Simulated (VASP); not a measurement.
Here is a VASP 6.6.1 calculation.

The input INCAR:

```
ALGO     = Normal         # electronic algorithm
EDIFF    = 1E-7           # SCF threshold, eV
ENCUT    = 520            # plane-wave cutoff, eV
GGA      = PE             # functional
ISIF     = 2              # what is computed and relaxed
ISMEAR   = 0              # smearing method
LASPH    = T              # aspherical terms in the spheres
LCHARG   = F              # write CHGCAR
LREAL    = F              # projectors in reciprocal space
LWAVE    = F              # write WAVECAR
NBANDS   = 21             # bands
NELM     = 100            # most SCF steps
PREC     = Accurate       # precision mode
SIGMA    = 0.1            # smearing width, eV
```

KPOINTS

```
k-points
0
Gamma
  4 4 4
```

Contents of POSCAR:

```
TeF
1.0
    3.9187951200      0.0000000000      0.0000000000
    0.0000000000      3.9187951200      0.0000000000
    0.0000000000      0.0000000000      6.2598052900
Te F
2 2
Direct
    0.5000000000      0.5000000000      0.0000000000
    0.5000000000      0.5000000000      0.5000000000
    0.5000000000      0.5000000000      0.2591942000
    0.5000000000      0.5000000000      0.7408058000
```

Potentials or basis: VASP PAW PBE potentials, release 64 (Te, F).

Command:

```console
$ cat potpaw_PBE.64/Te/POTCAR potpaw_PBE.64/F/POTCAR > POTCAR
$ mpirun -np 1 vasp_std > vasp.out
```

(1) Estimate the largest force.

(2) What does it give for the band gap on the k mesh?

(3) Estimate the pressure.

Answers

(1) 13.660 eV/Å.

(2) zero (bands 13 and 14 overlap by 2.99 eV).

(3) 108.9 GPa.

Caveat: the k points lie up to 0.40 Å⁻¹ apart, too coarse for converged energies and pressures of a metal; spin-orbit coupling is left out, which moves the levels of the heavy elements; this functional lacks dispersion, which binds layers or chains, so the pressure and a relaxed spacing across them are unreliable; forces of over 1 eV/Å act on the atoms, so gaps and moduli don't describe the material at rest.

The PBE single point behind this (4 atoms in its input) took 20 s of wall time on one MPI rank of Intel Xeon 8481C. The host was shared with other jobs.
